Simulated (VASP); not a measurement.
# Ni (Fd-3m) in VASP: a series of runs

Runs on Ni. Level: PBEsol. Tasks: single point.

Program: VASP 6.6.1. These are calculated values, not measurements. Logs are shortened: lines on timing, memory, paths and dates and some standing lists are left out, and cuts for length are marked.

## Step 1: The cell of the first run

It takes space group Fd-3m (No. 227, cubic). Conventional cell: a = 5.007 Å, b = 5.007 Å, c = 5.007 Å, α = 90.00°, β = 90.00°, γ = 90.00°. Ni (site symmetry -43m) has 4 Ni at 2.17 Å within 2.9 Å.

## Step 2: Single point, PBEsol, collinear spin, ferromagnetic start

INCAR reads:

```
SYSTEM = Ni
PREC = Accurate
ENCUT = 520
EDIFF = 1E-6
ISMEAR = -1
SIGMA = 0.05
LREAL = .False.
LASPH = .True.
NELM = 150
ALGO = Normal
ISIF = 2
LWAVE = .False.
LCHARG = .False.
ISPIN = 2
MAGMOM = 0.838 0.838
LORBIT = 11
LMAXMIX = 4
GGA = PS
NBANDS = 21
```

KPOINTS reads:

```
regular mesh
0
Gamma
  18 18 18
  0 0 0
```

POSCAR reads:

```
Ni
1.0
    0.0000000000      2.5035088444      2.5035088444
    2.5035088444      0.0000000000      2.5035088444
    2.5035088444      2.5035088444      0.0000000000
Ni
2
Direct
    0.1250000000      0.1250000000      0.1250000000
    0.8750000000      0.8750000000      0.8750000000
```

Potentials or basis: VASP PAW PBE potentials, release 64 (Ni).

Launch:

```
$ cat potpaw_PBE.64/Ni/POTCAR > POTCAR
$ mpirun -np 1 vasp_std > vasp.out
```

OUTCAR:

```text
SYSTEM = Ni
   PREC = Accurate
   ENCUT = 520
   EDIFF = 1E-6
   ISMEAR = -1
   LREAL = .False.
   LASPH = .True.
   NELM = 150
   ISIF = 2
   ISPIN = 2
   LORBIT = 11
   GGA = PS

 ion  position               nearest neighbor table
   1  0.125  0.125  0.125-   2 2.17   2 2.17   2 2.17   2 2.17
   2  0.875  0.875  0.875-   1 2.17   1 2.17   1 2.17   1 2.17

  LATTYP: Found a face centered cubic cell.
 ALAT       =     5.0070176888

  Lattice vectors:

 A1 = (   0.0000000000,   2.5035088444,   2.5035088444)
 A2 = (   2.5035088444,   0.0000000000,   2.5035088444)
 A3 = (   2.5035088444,   2.5035088444,   0.0000000000)

Analysis of symmetry for initial positions (statically):
=====================================================================
 Subroutine PRICEL returns:
 Original cell was already a primitive cell.

 Routine SETGRP: Setting up the symmetry group for a
 face centered cubic supercell.

 Subroutine GETGRP returns: Found 48 space group operations
 (whereof 12 operations were pure point group operations)
 out of a pool of 48 trial point group operations.

The static configuration has the point symmetry D_3d.
 The point group associated with its full space group is O_h .

Analysis of symmetry for dynamics (positions and initial velocities):
=====================================================================
 Subroutine PRICEL returns:
 Original cell was already a primitive cell.

 Routine SETGRP: Setting up the symmetry group for a
 face centered cubic supercell.

 Subroutine GETGRP returns: Found 48 space group operations
 (whereof 12 operations were pure point group operations)
 out of a pool of 48 trial point group operations.

The dynamic configuration has the point symmetry D_3d.
 The point group associated with its full space group is O_h .

Analysis of structural, dynamic, and magnetic symmetry:
=====================================================================
 Subroutine PRICEL returns:
 Original cell was already a primitive cell.

 Routine SETGRP: Setting up the symmetry group for a
 face centered cubic supercell.

 Subroutine GETGRP returns: Found 48 space group operations
 (whereof 12 operations were pure point group operations)
 out of a pool of 48 trial point group operations.

The overall configuration has the point symmetry D_3d.
 The point group associated with its full space group is O_h .

 Subroutine INISYM returns: Found 48 space group operations
 (whereof 12 operations are pure point group operations),
 and found     1 'primitive' translations

----------------------------------------------------------------------------------------

                                     Primitive cell

  volume of cell :      31.3818

  direct lattice vectors                    reciprocal lattice vectors
     0.000000000  2.503508844  2.503508844    -0.199719686  0.199719686  0.199719686
     2.503508844  0.000000000  2.503508844     0.199719686 -0.199719686  0.199719686
     2.503508844  2.503508844  0.000000000     0.199719686  0.199719686 -0.199719686

  length of vectors
     3.540496161  3.540496161  3.540496161     0.345924643  0.345924643  0.345924643

  position of ions in fractional coordinates (direct lattice)
     0.125000000  0.125000000  0.125000000
     0.875000000  0.875000000  0.875000000

  ion indices of the primitive-cell ions
   primitive index   ion index
                 1           1
                 2           2

----------------------------------------------------------------------------------------

 KPOINTS: regular mesh

Automatic generation of k-mesh.
 Grid dimensions read from file:
 generate k-points for:   18   18   18

 Generating k-lattice:

  Cartesian coordinates                     Fractional coordinates (reciprocal lattice)
    -0.011095538  0.011095538  0.011095538     0.055555556  0.000000000  0.000000000
     0.011095538 -0.011095538  0.011095538     0.000000000  0.055555556  0.000000000
     0.011095538  0.011095538 -0.011095538     0.000000000  0.000000000  0.055555556

  Length of vectors
     0.019218036  0.019218036  0.019218036

  Shift w.r.t. Gamma in fractional coordinates (k-lattice)
     0.000000000  0.000000000  0.000000000

 Subroutine IBZKPT returns following result:
 ===========================================

 Found    195 irreducible k-points:

 Following reciprocal coordinates:
            Coordinates               Weight
  0.000000  0.000000  0.000000      1.000000
  0.055556  0.000000  0.000000      8.000000
  0.111111  0.000000  0.000000      8.000000
  0.166667  0.000000  0.000000      8.000000
  0.222222  0.000000  0.000000      8.000000
  0.277778  0.000000  0.000000      8.000000
[... 16 lines left out ...]
 -0.277778  0.055556  0.000000     24.000000
 -0.222222  0.055556  0.000000     24.000000
 [... further k-points ...]
   k-points           NKPTS =    195   k-points in BZ     NKDIM =    195   number of bands    NBANDS=     21
[... 26 lines left out ...]
   TEBEG  =    0.0;   TEEND  =   0.0 temperature during run
   PSTRESS=    0.0 pullay stress
   NELECT =      20.0000    total number of electrons
   NUPDOWN=      -1.0000    fix difference up-down
   EMIN   =  10.00;   EMAX   =-10.00  energy-range for DOS
   EFERMI =   0.00;   METHOD = LEGACY
   ISMEAR =    -1;   SIGMA  =   0.05  broadening in eV -4-tet -1-fermi 0-gaus
   EFERMI_NEDOS =   21; number of points for ismear=-14 and -15
   IALGO  =     38    algorithm
   IMIX   =      4    mixing-type and parameters
     AMIX     =   0.40;   BMIX     =  1.00
     AMIX_MAG =   1.60;   BMIX_MAG =  1.00
  volume/ion in A,a.u.               =      15.69       105.89
  Fermi-wavevector in a.u.,A,eV,Ry     =   1.408831  2.662305 27.004925  1.984806
  Thomas-Fermi vector in A             =   2.530949
   LORBIT       =     11    0 simple, 1 ext, 2 COOP (PROOUT), +10 PAW based schemes
   GGA     = PS    functional components
   LHFCALC =     F    Hartree Fock is set to
   AEXX    =    0.0000 exact exchange contribution
   IVDW    =     0    specifies the selected vdW correction
   LEPSILON=     F    determine dielectric tensor
   LRPA    =     F    only Hartree local field effects (RPA)
 spin polarized calculation
  energy-cutoff  :      520.00
  volume of cell :       31.38
 maximum number of plane-waves:       872
   NGX = 13   NGY = 13   NGZ = 13

 number of electron      19.9999994 magnetization       1.5691734

 Free energy of the ion-electron system (eV)
  ---------------------------------------------------
  ext. energy  EPLUGINS =         0.00000000
  ---------------------------------------------------
  free energy    TOTEN  =        -9.60385300 eV

  energy without entropy =       -9.57620006  energy(sigma->0) =       -9.59002653

 E-fermi :   5.0374     XC(G=0): -11.1295

 val. band max:        5.0370506480   @ k =   0.2222   0.1111   0.0000
 cond. band min:       5.0385444449   @ k =   0.5000   0.3333   0.0556
 fundamental gap:      0.0014937969
 Fermi energy:         5.0374045009

 spin component 1

 k-point     1 :       0.0000    0.0000    0.0000
  band No.  band energies     occupation
      1      -1.8293      1.00000
      2       1.6893      1.00000
      3       1.6893      1.00000
      4       1.7367      1.00000
      5       1.7367      1.00000
      6       1.7367      1.00000
[... 13 lines left out ...]
     20      22.4190      0.00000
     21      22.4190      0.00000
[... 529 lines left out ...]
 k-point    24 :      -0.2222    0.0556    0.0000
  band No.  band energies     occupation
      1      -0.7484      1.00000
      2       1.4462      1.00000
      3       1.5863      1.00000
      4       1.7929      1.00000
      5       1.9910      1.00000
      6       2.1169      1.00000
[... 13 lines left out ...]
     20      22.3364      0.00000
     21      24.3019      0.00000

 [... further k-points ...]

 spin component 2

 k-point     1 :       0.0000    0.0000    0.0000
  band No.  band energies     occupation
      1      -1.8165      1.00000
      2       2.4189      1.00000
      3       2.4189      1.00000
      4       2.4726      1.00000
      5       2.4726      1.00000
      6       2.4726      1.00000
[... 13 lines left out ...]
     20      22.4057      0.00000
     21      22.4057      0.00000
[... 529 lines left out ...]
 k-point    24 :      -0.2222    0.0556    0.0000
  band No.  band energies     occupation
      1      -0.7232      1.00000
      2       2.1669      1.00000
      3       2.3116      1.00000
      4       2.5350      1.00000
      5       2.7422      1.00000
      6       2.8710      1.00000
[... 13 lines left out ...]
     20      22.4037      0.00000
     21      24.3819      0.00000

 [... further k-points ...]
[... 5 lines left out ...]
  --------------------------------------------------------------------------------------
  -------------------------------------------------------------------------------------
  Total       -0.0164969     -0.0164969     -0.0164969     -0.0000000      0.0000000      0.0000000
  in kB       -0.8422369     -0.8422369     -0.8422369     -0.0000000      0.0000000      0.0000000
  external PRESSURE =      -0.8422369 kB  Pullay stress =       0.0000000 kB

 VOLUME and BASIS-vectors are now :
 -----------------------------------------------------------------------------
  energy-cutoff  :      520.00
  volume of cell :       31.38
      direct lattice vectors                 reciprocal lattice vectors
     0.000000000  2.503508844  2.503508844    -0.199719686  0.199719686  0.199719686
     2.503508844  0.000000000  2.503508844     0.199719686 -0.199719686  0.199719686
     2.503508844  2.503508844  0.000000000     0.199719686  0.199719686 -0.199719686

 POSITION                                       TOTAL-FORCE (eV/Angst)
 -----------------------------------------------------------------------------------
      0.62588      0.62588      0.62588        -0.000000      0.000000     -0.000000
      4.38114      4.38114      4.38114         0.000000     -0.000000      0.000000
 -----------------------------------------------------------------------------------
    total drift:                                0.000000      0.000000     -0.000000

  FREE ENERGIE OF THE ION-ELECTRON SYSTEM (eV)
  ---------------------------------------------------
  free  energy   TOTEN  =        -9.6038529962 eV

  energy  without entropy=       -9.5762000600  energy(sigma->0) =       -9.59002653

 total charge

# of ion       s       p       d       tot
------------------------------------------
    1        0.561   0.379   8.346   9.286
    2        0.561   0.379   8.346   9.286
--------------------------------------------------
tot          1.122   0.758  16.693  18.573

 magnetization (x)

# of ion       s       p       d       tot
------------------------------------------
    1       -0.014  -0.016   0.816   0.786
    2       -0.014  -0.016   0.816   0.786
--------------------------------------------------
tot         -0.028  -0.033   1.632   1.571
```

Run time: 4.3 min. Hardware: 1 thread of Intel Xeon 6975P-C, shared host; peak memory 0.3 GiB.

What came out:

* Free energy: -9.6039 eV
* Pressure: -0.1 GPa
* Net moment: 1.57 μB per cell
* Site moments: Ni +0.79 μB
* Valence electrons inside the program's atomic spheres: Ni 9.29

Caveat: the PAW data sets were made with another functional, which shifts forces and pressure a little.

## Step 3: Single point, PBEsol

This run uses another cell than the first one, of 15.65 Å³/atom, 0.998 times its volume.

INCAR reads:

```
SYSTEM = Ni
PREC     = Accurate       ! precision mode
ENCUT    = 520            ! plane-wave cutoff, eV
EDIFF    = 1E-6           ! SCF threshold, eV
ISMEAR   = -1             ! smearing method
SIGMA    = 0.1            ! smearing width, eV
LREAL    = .False.        ! projectors in reciprocal space
LASPH    = .True.         ! aspherical terms in the spheres
NELM     = 60             ! most SCF steps
ALGO     = Normal         ! electronic algorithm
ISIF     = 2              ! what is computed and relaxed
LWAVE    = .False.        ! write WAVECAR
LCHARG   = .False.        ! write CHGCAR
GGA      = PS             ! functional
NBANDS   = 17             ! bands
```

KPOINTS reads:

```
regular mesh
0
Gamma
  11 11 11
  0 0 0
```

POSCAR reads:

```
Ni
1.0
    0.0000000000      2.5015151266      2.5015151266
    2.5015151266      0.0000000000      2.5015151266
    2.5015151266      2.5015151266      0.0000000000
Ni
2
Direct
    0.1250000000      0.1250000000      0.1250000000
    0.8750000000      0.8750000000      0.8750000000
```

Potentials or basis: VASP PAW PBE potentials, release 64 (Ni).

Launch:

```
$ cat potpaw_PBE.64/Ni/POTCAR > POTCAR
$ mpirun -np 1 vasp_std > vasp.out
```

Run time: 32 s. Hardware: 1 thread of Intel Xeon 8259CL, shared host; peak memory 0.16 GiB.

It converged, with:

- Free energy: -9.5263 eV
- Pressure: 0.1 GPa
- Band gap on the k mesh: zero (band 10 reaches 4.98 eV, above the bottom of band 11 at 4.67 eV)

Levels at points of the mesh, in eV from the Fermi level:
```csv
k point,band 8,band 9,band 10,band 11,band 12,band 13
"(0.00, 0.00, 0.00)",-1.16,-1.16,-0.08,-0.08,12.37,12.37
```

Caveat: the PAW data sets were made with another functional, which shifts forces and pressure a little; the run has no spin polarisation.

## Step 4: Single point, PBEsol (volume scaled by 0.92)

INCAR reads:

```
  PREC = Accurate
  ENCUT = 520
  EDIFF = 1E-6
  ISMEAR = -1
  SIGMA = 0.1
  LREAL = F
  LASPH = T
  NELM = 60
  ALGO = Normal
  ISIF = 2
  LWAVE = F
  LCHARG = F
  GGA = PS
  NBANDS = 17
```

KPOINTS reads:

```
Automatic mesh
0
Gamma
  12 12 12
```

POSCAR reads:

```
Ni
1.0
    0.0000000000      2.4329456608      2.4329456608
    2.4329456608      0.0000000000      2.4329456608
    2.4329456608      2.4329456608      0.0000000000
Ni
2
Direct
    0.1250000000      0.1250000000      0.1250000000
    0.8750000000      0.8750000000      0.8750000000
```

Launch:

```
$ cat potpaw_PBE.64/Ni/POTCAR > POTCAR
$ mpirun -np 1 vasp_std > vasp.out
```

Wall time 50 s (1 thread of Intel Xeon 8259CL, shared host); peak memory 0.17 GiB.

The run converged. Its results:

```yaml
Free_energy: -9.4526 eV
Pressure: 10.5 GPa
Band_gap_on_the_k_mesh: zero (band 10 reaches 5.90 eV, above the bottom of band 11 at 5.55 eV)
```

Levels at points of the mesh, in eV from the Fermi level:
| k point | band 8 | band 9 | band 10 | band 11 | band 12 | band 13 |
| --- | --- | --- | --- | --- | --- | --- |
| (0.00, 0.00, 0.00) | -1.30 | -1.30 | -0.08 | -0.08 | 13.16 | 13.16 |
| (0.50, 0.00, 0.00) | -0.88 | -0.88 | -0.26 | -0.26 | 1.09 | 9.58 |
| (0.50, 0.50, 0.00) | -1.55 | -0.10 | -0.10 | 1.53 | 1.53 | 4.84 |

Caveat: the cell differs from its parent crystal (volume scaled by 0.92); the PAW data sets were made with another functional, which shifts forces and pressure a little; the run has no spin polarisation. Spin polarisation is off, so any magnetic state and its effect on volume and gap are missing.

## Step 5: Single point, PBEsol (volume scaled by 0.96)

INCAR reads:

```
SYSTEM = Ni
ALGO = Normal
EDIFF = 1E-6
ENCUT = 520
GGA = PS
ISIF = 2
ISMEAR = -1
LASPH = .True.
LCHARG = .True.
LELF = .True.
LREAL = .False.
LVHAR = .True.
LWAVE = .False.
NBANDS = 17
NELM = 80
PREC = Accurate
SIGMA = 0.1
```

KPOINTS reads:

```
k-points
0
Gamma
  12 12 12
  0 0 0
```

POSCAR reads:

```
Ni
1.0
    0.0000000000      2.4677067238      2.4677067238
    2.4677067238      0.0000000000      2.4677067238
    2.4677067238      2.4677067238      0.0000000000
Ni
2
Direct
    0.1250000000      0.1250000000      0.1250000000
    0.8750000000      0.8750000000      0.8750000000
```

Launch:

```
$ cat potpaw_PBE.64/Ni/POTCAR > POTCAR
$ mpirun -np 1 vasp_std > vasp.out
```

Wall time 54 s (1 thread of Intel Xeon 8259CL, shared host); peak memory 0.17 GiB.

It converged, with:

* Free energy: -9.5109 eV
* Pressure: 4.8 GPa
* Band gap on the k mesh: zero (band 10 reaches 5.42 eV, above the bottom of band 11 at 5.08 eV)

Levels at points of the mesh, in eV from the Fermi level:
| k point | band 8 | band 9 | band 10 | band 11 | band 12 | band 13 |
| --- | --- | --- | --- | --- | --- | --- |
| (0.00, 0.00, 0.00) | -1.22 | -1.22 | -0.08 | -0.08 | 12.75 | 12.75 |
| (0.50, 0.00, 0.00) | -0.83 | -0.83 | -0.25 | -0.25 | 1.02 | 9.29 |
| (0.50, 0.50, 0.00) | -1.46 | -0.10 | -0.10 | 1.48 | 1.48 | 4.75 |

Caveat: the cell differs from its parent crystal (volume scaled by 0.96); the PAW data sets were made with another functional, which shifts forces and pressure a little; the run has no spin polarisation. Spin polarisation is off, so any magnetic state and its effect on volume and gap are missing.

## Step 6: Single point, PBEsol

This run uses another cell than the first one, of 15.65 Å³/atom, 0.998 times its volume.

INCAR reads:

```
PREC     = Accurate       # precision mode
ENCUT    = 520            # plane-wave cutoff, eV
EDIFF    = 1E-7           # SCF threshold, eV
ISMEAR   = -1             # smearing method
SIGMA    = 0.1            # smearing width, eV
LREAL    = F              # projectors in reciprocal space
LASPH    = T              # aspherical terms in the spheres
NELM     = 100            # most SCF steps
ALGO     = Normal         # electronic algorithm
ISIF     = 2              # what is computed and relaxed
LWAVE    = F              # write WAVECAR
LCHARG   = T              # write CHGCAR
GGA      = PS             # functional
LELF     = T              # ELF
LVHAR    = T            
NBANDS   = 17             # bands
```

KPOINTS reads:

```
Automatic mesh
0
Gamma
  12 12 12
```

POSCAR reads:

```
Ni
1.0
    0.0000000000      2.5015151266      2.5015151266
    2.5015151266      0.0000000000      2.5015151266
    2.5015151266      2.5015151266      0.0000000000
Ni
2
Direct
    0.1250000000      0.1250000000      0.1250000000
    0.8750000000      0.8750000000      0.8750000000
```

Potentials or basis: VASP PAW PBE potentials, release 64 (Ni).

Launch:

```
$ cat potpaw_PBE.64/Ni/POTCAR > POTCAR
$ mpirun -np 1 vasp_std > vasp.out
```

Run time: 63 s. Hardware: 1 thread of Intel Xeon 8259CL, shared host; peak memory 0.17 GiB.

Results (log left out):

| Property | Result |
| --- | --- |
| Free energy | -9.5279 eV |
| Pressure | -0.1 GPa |
| Band gap on the k mesh | zero (band 10 reaches 4.98 eV, above the bottom of band 11 at 4.66 eV) |

Levels at points of the mesh, in eV from the Fermi level:
```tsv
k point	band 7	band 8	band 9	band 10	band 11	band 12	band 13	band 14
(0.00, 0.00, 0.00)	-1.15	-1.15	-1.15	-0.08	-0.08	12.37	12.37	12.37
(0.50, 0.00, 0.00)	-1.45	-0.79	-0.79	-0.24	-0.24	0.96	9.02	9.02
(0.50, 0.50, 0.00)	-1.38	-1.38	-0.10	-0.10	1.42	1.42	4.68	4.68
```

Caveat: the PAW data sets were made with another functional, which shifts forces and pressure a little; the run has no spin polarisation. Spin polarisation is off, so any magnetic state and its effect on volume and gap are missing.

## Step 7: Overview

```csv
spin,cell,k mesh,smearing,gap on the mesh (eV),pressure (GPa)
"collinear, ferromagnetic start","a = 3.540 Å, angles 60.0°, 2 atoms",18 × 18 × 18,fermi-dirac 0.05 eV,none,-0.1
off,"a = 3.538 Å, angles 60.0°, 2 atoms",11 × 11 × 11,fermi-dirac 0.1 eV,none,0.1
off,"a = 3.441 Å, angles 60.0°, 2 atoms",12 × 12 × 12,fermi-dirac 0.1 eV,none,10.5
off,"a = 3.490 Å, angles 60.0°, 2 atoms",12 × 12 × 12,fermi-dirac 0.1 eV,none,4.8
off,"a = 3.538 Å, angles 60.0°, 2 atoms",12 × 12 × 12,fermi-dirac 0.1 eV,none,-0.1
```

Alike in all rows: task single point; level PBEsol; potentials or basis VASP PAW PBE potentials, release 64 (Ni); cutoff (eV) 520.

Every run on the cell as given and a fine mesh finds a metal.

Caveats: the PAW data sets were made with another functional, which shifts forces and pressure a little.

Absolute energies hang on the potentials; compare differences alone.
